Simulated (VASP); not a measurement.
# CeO2 (Fm-3m) in VASP: notebook

The runs below take CeO2 through single point, with PBEsol+U.

Program: VASP 6.6.1. These are calculated values, not measurements. Logs are shortened: lines on timing, memory, paths and dates and some standing lists are left out, and cuts for length are marked.

### 1 The cell of the first run

It takes space group Fm-3m (No. 225, cubic). Conventional cell: a = 5.467 Å, b = 5.467 Å, c = 5.467 Å, α = 90.00°, β = 90.00°, γ = 90.00°. Within 3.1 Å of Ce (site symmetry m-3m) lie 8 O at 2.37 Å. O (site symmetry -43m) has 4 Ce at 2.37 Å and 6 O at 2.73 Å within 3.1 Å.

### 2 Single point, PBEsol+U

INCAR reads:

```
SYSTEM = CeO2
PREC     = Accurate       ! precision mode
ENCUT    = 600            ! plane-wave cutoff, eV
EDIFF    = 1E-6           ! SCF threshold, eV
ISMEAR   = 0              ! smearing method
SIGMA    = 0.1            ! smearing width, eV
LREAL    = .FALSE.        ! projectors in reciprocal space
LASPH    = .TRUE.         ! aspherical terms in the spheres
NELM     = 200            ! most SCF steps
ALGO     = Normal         ! electronic algorithm
ISIF     = 2              ! what is computed and relaxed
LWAVE    = .FALSE.        ! write WAVECAR
LCHARG   = .TRUE.         ! write CHGCAR
LMAXMIX  = 6              ! l up to which the mixer works
LDAU     = .TRUE.         ! DFT+U
LDAUTYPE = 2            
LDAUL    = 3 -1           ! shell
LDAUU    = 6 0            ! U, eV
LDAUJ    = 0 0          
LDAUPRINT= 1            
GGA      = PS             ! functional
LELF     = .TRUE.         ! ELF
LVHAR    = .TRUE.       
NBANDS   = 19             ! bands
GGA_COMPAT= .FALSE.
```

KPOINTS reads:

```
Automatic mesh
0
G
  6 6 6
  0 0 0
```

POSCAR reads:

```
CeO2
1.0
    0.0000000000      2.7337251700      2.7337251700
    2.7337251700      0.0000000000      2.7337251700
    2.7337251700      2.7337251700      0.0000000000
Ce O
1 2
Direct
    0.0000000000      0.0000000000      0.0000000000
    0.2500000000      0.2500000000      0.2500000000
    0.7500000000      0.7500000000      0.7500000000
```

Potentials or basis: VASP PAW PBE potentials, release 64 (Ce, O).

Command:

```
$ cat potpaw_PBE.64/Ce/POTCAR potpaw_PBE.64/O/POTCAR > POTCAR
$ mpirun -np 1 vasp_std > vasp.out
```

OUTCAR:

```text
SYSTEM = CeO2
   PREC = Accurate
   ENCUT = 600
   EDIFF = 1E-6
   ISMEAR = 0
   LREAL = .FALSE.
   LASPH = .TRUE.
   NELM = 200
   ISIF = 2
   GGA = PS

 ion  position               nearest neighbor table
   1  0.000  0.000  0.000-   3 2.37   3 2.37   3 2.37   2 2.37   3 2.37   2 2.37   2 2.37   2 2.37

   2  0.250  0.250  0.250-   1 2.37   1 2.37   1 2.37   1 2.37
   3  0.750  0.750  0.750-   1 2.37   1 2.37   1 2.37   1 2.37

  LATTYP: Found a face centered cubic cell.
 ALAT       =     5.4674503400

  Lattice vectors:

 A1 = (   0.0000000000,   2.7337251700,   2.7337251700)
 A2 = (   2.7337251700,   0.0000000000,   2.7337251700)
 A3 = (   2.7337251700,   2.7337251700,   0.0000000000)

Analysis of symmetry for initial positions (statically):
=====================================================================
 Subroutine PRICEL returns:
 Original cell was already a primitive cell.

 Routine SETGRP: Setting up the symmetry group for a
 face centered cubic supercell.

 Subroutine GETGRP returns: Found 48 space group operations
 (whereof 48 operations were pure point group operations)
 out of a pool of 48 trial point group operations.

The static configuration has the point symmetry O_h .

Analysis of symmetry for dynamics (positions and initial velocities):
=====================================================================
 Subroutine PRICEL returns:
 Original cell was already a primitive cell.

 Routine SETGRP: Setting up the symmetry group for a
 face centered cubic supercell.

 Subroutine GETGRP returns: Found 48 space group operations
 (whereof 48 operations were pure point group operations)
[... 167 lines left out ...]
  o =  0.0241  v =  0.0000  0.0000  0.0000  0.0000  0.0000  0.0000  0.0000  0.6124  0.0000 -0.7906  0.0000 -0.0000 -0.0000  0.0000      0.0000  0.0000  0.0000  0.0000  0.0000  0.0000  0.0000  0.0000  0.0000  0.0000  0.0000  0.0000  0.0000  0.0000
  o =  0.0241  v =  0.6124  0.0000 -0.7906  0.0000 -0.0000 -0.0000  0.0000  0.0000  0.0000  0.0000  0.0000  0.0000  0.0000  0.0000      0.0000  0.0000  0.0000  0.0000  0.0000  0.0000  0.0000  0.0000  0.0000  0.0000  0.0000  0.0000  0.0000  0.0000
  o =  0.0427  v =  0.0000  0.0000  0.0000  0.0000  0.0000  0.0000  0.0000  0.0062 -0.0000  0.0048  0.0017  0.6124 -0.0000 -0.7905      0.0000  0.0000  0.0000  0.0000  0.0000  0.0000  0.0000  0.0000  0.0000  0.0000  0.0000  0.0000  0.0000  0.0000
  o =  0.0427  v =  0.0062 -0.0000  0.0048  0.0017  0.6124 -0.0000 -0.7905  0.0000  0.0000  0.0000  0.0000  0.0000  0.0000  0.0000      0.0000  0.0000  0.0000  0.0000  0.0000  0.0000  0.0000  0.0000  0.0000  0.0000  0.0000  0.0000  0.0000  0.0000
  o =  0.0427  v =  0.7905 -0.0000  0.6123  0.0125 -0.0048  0.0000  0.0062  0.0000  0.0000  0.0000  0.0000  0.0000  0.0000  0.0000      0.0000  0.0000  0.0000  0.0000  0.0000  0.0000  0.0000  0.0000  0.0000  0.0000  0.0000  0.0000  0.0000  0.0000
  o =  0.0427  v =  0.0000  0.0000  0.0000  0.0000  0.0000  0.0000  0.0000  0.7905 -0.0000  0.6123  0.0125 -0.0048  0.0000  0.0062      0.0000  0.0000  0.0000  0.0000  0.0000  0.0000  0.0000  0.0000  0.0000  0.0000  0.0000  0.0000  0.0000  0.0000
  o =  0.0427  v =  0.0000  0.0000  0.0000  0.0000  0.0000  0.0000  0.0000 -0.0099  0.0000 -0.0077  0.9999 -0.0010  0.0000  0.0013      0.0000  0.0000  0.0000  0.0000  0.0000  0.0000  0.0000  0.0000  0.0000  0.0000  0.0000  0.0000  0.0000  0.0000
  o =  0.0427  v = -0.0099  0.0000 -0.0077  0.9999 -0.0010  0.0000  0.0013  0.0000  0.0000  0.0000  0.0000  0.0000  0.0000  0.0000      0.0000  0.0000  0.0000  0.0000  0.0000  0.0000  0.0000  0.0000  0.0000  0.0000  0.0000  0.0000  0.0000  0.0000
  o =  0.1322  v =  0.0000  1.0000  0.0000 -0.0000 -0.0000 -0.0000 -0.0000  0.0000  0.0000  0.0000  0.0000  0.0000  0.0000  0.0000      0.0000  0.0000  0.0000  0.0000  0.0000  0.0000  0.0000  0.0000  0.0000  0.0000  0.0000  0.0000  0.0000  0.0000
  o =  0.1322  v =  0.0000  0.0000  0.0000  0.0000  0.0000  0.0000  0.0000  0.0000  1.0000  0.0000 -0.0000 -0.0000 -0.0000 -0.0000      0.0000  0.0000  0.0000  0.0000  0.0000  0.0000  0.0000  0.0000  0.0000  0.0000  0.0000  0.0000  0.0000  0.0000

 number of electron      23.9999993 magnetization

 Free energy of the ion-electron system (eV)
  ---------------------------------------------------
  ext. energy  EPLUGINS =         0.00000000
  ---------------------------------------------------
  free energy    TOTEN  =       -25.29235290 eV

  energy without entropy =      -25.29235290  energy(sigma->0) =      -25.29235290

 E-fermi :   5.7020     XC(G=0): -11.4579

 val. band max:        5.1402510593   @ k =  -0.1667   0.1667   0.0000
 cond. band min:       7.6945194921   @ k =   0.5000   0.0000   0.0000
 fundamental gap:      2.5542684329
 Fermi energy:         5.7020318858

 k-point     1 :       0.0000    0.0000    0.0000
  band No.  band energies     occupation
      1     -28.4799      2.00000
      2     -11.0516      2.00000
      3     -10.4830      2.00000
      4     -10.4830      2.00000
      5     -10.4830      2.00000
      6      -9.9268      2.00000
[... 329 lines left out ...]
      6      -7.5961      2.00000
[... 11 lines left out ...]
     18       8.3612      0.00000
     19       8.4104      0.00000

------------------------ aborting loop because EDIFF is reached ----------------------------------------

  FORCE on cell =-STRESS in cart. coord.  units (eV):
  Direction    XX          YY          ZZ          XY          YZ          ZX
  --------------------------------------------------------------------------------------
  -------------------------------------------------------------------------------------
  Total       -0.5446000     -0.5446000     -0.5446000      0.0000000      0.0000000     -0.0000000
  in kB      -21.3547099    -21.3547099    -21.3547099      0.0000000      0.0000000     -0.0000000
  external PRESSURE =     -21.3547099 kB  Pullay stress =       0.0000000 kB

 VOLUME and BASIS-vectors are now :
 -----------------------------------------------------------------------------
  energy-cutoff  :      600.00
  volume of cell :       40.86
      direct lattice vectors                 reciprocal lattice vectors
     0.000000000  2.733725170  2.733725170    -0.182900610  0.182900610  0.182900610
     2.733725170  0.000000000  2.733725170     0.182900610 -0.182900610  0.182900610
     2.733725170  2.733725170  0.000000000     0.182900610  0.182900610 -0.182900610

 POSITION                                       TOTAL-FORCE (eV/Angst)
 -----------------------------------------------------------------------------------
      0.00000      0.00000      0.00000        -0.000000     -0.000000      0.000000
      1.36686      1.36686      1.36686        -0.000000     -0.000000     -0.000000
      4.10059      4.10059      4.10059         0.000000      0.000000      0.000000
 -----------------------------------------------------------------------------------
    total drift:                                0.000000     -0.000000      0.000000

  FREE ENERGIE OF THE ION-ELECTRON SYSTEM (eV)
  ---------------------------------------------------
  free  energy   TOTEN  =       -25.2923528997 eV

  energy  without entropy=      -25.2923528997  energy(sigma->0) =      -25.29235290
```

OSZICAR:

```text
N       E                     dE             d eps       ncg     rms          rms(c)
DAV:   1     0.274951215463E+03    0.27495E+03   -0.12124E+04   616   0.182E+03
DAV:   2     0.150125541403E+02   -0.25994E+03   -0.23134E+03   834   0.314E+02
DAV:   3    -0.302489954048E+02   -0.45262E+02   -0.43778E+02   742   0.159E+02
DAV:   4    -0.317435727724E+02   -0.14946E+01   -0.14930E+01   937   0.287E+01
DAV:   5    -0.318523713946E+02   -0.10880E+00   -0.10878E+00   997   0.624E+00    0.242E+01
DAV:   6    -0.254825686685E+02    0.63698E+01   -0.47596E+01   997   0.450E+01    0.929E+00
DAV:   7    -0.254628157813E+02    0.19753E-01   -0.73917E+00   856   0.296E+01    0.103E+01
DAV:   8    -0.252726992757E+02    0.19012E+00   -0.11920E+00   960   0.125E+01    0.186E+00
DAV:   9    -0.253438681611E+02   -0.71169E-01   -0.18318E-01   935   0.441E+00    0.312E+00
DAV:  10    -0.252995156618E+02    0.44352E-01   -0.25435E-01   760   0.738E+00    0.706E-01
DAV:  11    -0.252943999770E+02    0.51157E-02   -0.21192E-02   764   0.988E-01    0.378E-01
DAV:  12    -0.252937993664E+02    0.60061E-03   -0.75573E-03   989   0.568E-01    0.611E-01
DAV:  13    -0.252923605703E+02    0.14388E-02   -0.36431E-03   672   0.739E-01    0.107E-01
DAV:  14    -0.252923619527E+02   -0.13824E-05   -0.28182E-04  1085   0.911E-02    0.452E-02
DAV:  15    -0.252923651444E+02   -0.31917E-05   -0.21954E-05   807   0.298E-02    0.508E-02
DAV:  16    -0.252923555510E+02    0.95934E-05   -0.44457E-05   704   0.491E-02    0.194E-02
DAV:  17    -0.252923528198E+02    0.27312E-05   -0.11115E-05   911   0.409E-02    0.249E-03
DAV:  18    -0.252923528997E+02   -0.79860E-07   -0.69476E-07   360   0.106E-02
   1 F= -.25292353E+02 E0= -.25292353E+02  d E =-.133006E-15
```

stdout:

```text
POSCAR found type information on POSCAR CeO
 POSCAR found :  2 types and       3 ions
 scaLAPACK will be used
 -----------------------------------------------------------------------------
|                                                                             |
|                                                                             |
|     You enforced a specific xc type in the INCAR file but a different       |
|     I HOPE YOU KNOW WHAT YOU ARE DOING!                                     |
|                                                                             |
 -----------------------------------------------------------------------------

 LDA part: xc-table for (Slater+PW92), standard interpolation
 POSCAR, INCAR and KPOINTS ok, starting setup
 FFT: planning ... GRIDC
 FFT: planning ... GRID_SOFT
 FFT: planning ... GRID
 WAVECAR not read
 entering main loop
```

Wall time 24 s (1 thread of Intel Xeon (Emerald Rapids), shared host); peak memory 0.19 GiB.

Results:

| Quantity | Value |
| --- | --- |
| Free energy | -25.2924 eV |
| Pressure | -2.1 GPa |
| Band gap on the k mesh | 2.55 eV (least direct gap 2.72 eV) |

Eigenvalues of the final occupation matrices:
| site | spin | trace | eigenvalues |
| --- | --- | --- | --- |
| site 1 f | 1 | 0.33 | 0.02 0.02 0.02 0.04 0.04 0.04 0.13 |
| site 1 f | 2 | 0.33 | 0.02 0.02 0.02 0.04 0.04 0.04 0.13 |

Caveat: the PAW data sets were made with another functional, which shifts forces and pressure a little; spin-orbit coupling is left out, which moves the levels of the heavy elements. A k mesh can miss the band edges.

### 3 Single point, PBEsol+U

This run uses another cell than the first one, of 13.21 Å³/atom.

INCAR reads:

```
SYSTEM = CeO2
PREC     = Accurate       ! precision mode
ENCUT    = 600            ! plane-wave cutoff, eV
EDIFF    = 1E-6           ! SCF threshold, eV
ISMEAR   = 0              ! smearing method
SIGMA    = 0.02           ! smearing width, eV
LREAL    = .False.        ! projectors in reciprocal space
LASPH    = .True.         ! aspherical terms in the spheres
NELM     = 200            ! most SCF steps
ALGO     = Normal         ! electronic algorithm
ISIF     = 2              ! what is computed and relaxed
LWAVE    = .False.        ! write WAVECAR
LCHARG   = .True.         ! write CHGCAR
LMAXMIX  = 6              ! l up to which the mixer works
LDAU     = .True.         ! DFT+U
LDAUTYPE = 2            
LDAUL    = 3 -1           ! shell
LDAUU    = 6 0            ! U, eV
LDAUJ    = 0 0          
LDAUPRINT= 1            
GGA      = PS             ! functional
LELF     = .True.         ! ELF
LVHAR    = .True.       
NBANDS   = 19             ! bands
GGA_COMPAT= .False.
```

KPOINTS reads:

```
regular mesh
0
Gamma
  8 8 8
  0 0 0
```

POSCAR reads:

```
CeO2
1.0
    0.0000000000      2.7059093558      2.7059093558
    2.7059093558      0.0000000000      2.7059093558
    2.7059093558      2.7059093558      0.0000000000
Ce O
1 2
Direct
    0.0000000000      0.0000000000      0.0000000000
    0.2500000000      0.2500000000      0.2500000000
    0.7500000000      0.7500000000      0.7500000000
```

Potentials or basis: VASP PAW PBE potentials, release 64 (Ce, O).

Command:

```
$ cat potpaw_PBE.64/Ce/POTCAR potpaw_PBE.64/O/POTCAR > POTCAR
$ mpirun -np 1 vasp_std > vasp.out
```

Wall time 51 s (1 thread of Intel Xeon 8481C, shared host); peak memory 0.2 GiB.

The run converged. Its results:

* Free energy: -25.2825 eV
* Pressure: 4.2 GPa
* Band gap on the k mesh: 2.54 eV (least direct gap 2.78 eV)

Levels at points of the mesh, in eV from the valence-band top:
| k point | band 8 | band 9 | band 10 | band 11 | band 12 | band 13 | band 14 | band 15 | band 16 | band 17 |
| --- | --- | --- | --- | --- | --- | --- | --- | --- | --- | --- |
| (0.00, 0.00, 0.00) | -4.15 | -4.15 | -0.47 | -0.47 | -0.47 | 2.74 | 3.12 | 3.12 | 3.12 | 3.50 |
| (0.50, 0.00, 0.00) | -3.26 | -1.37 | -1.37 | -0.75 | -0.75 | 2.54 | 2.93 | 2.93 | 3.13 | 3.13 |
| (0.50, 0.50, 0.00) | -1.30 | -1.30 | -0.95 | -0.95 | -0.50 | 2.83 | 2.84 | 2.84 | 2.99 | 3.34 |

Eigenvalues of the final occupation matrices:
```tsv
site	spin	trace	eigenvalues
site 1 f	1	0.34	0.03 0.03 0.03 0.04 0.04 0.04 0.13
site 1 f	2	0.34	0.03 0.03 0.03 0.04 0.04 0.04 0.13
```

Caveat: the cell stands under pressure; the PAW data sets were made with another functional, which shifts forces and pressure a little; spin-orbit coupling is left out, which moves the levels of the heavy elements.
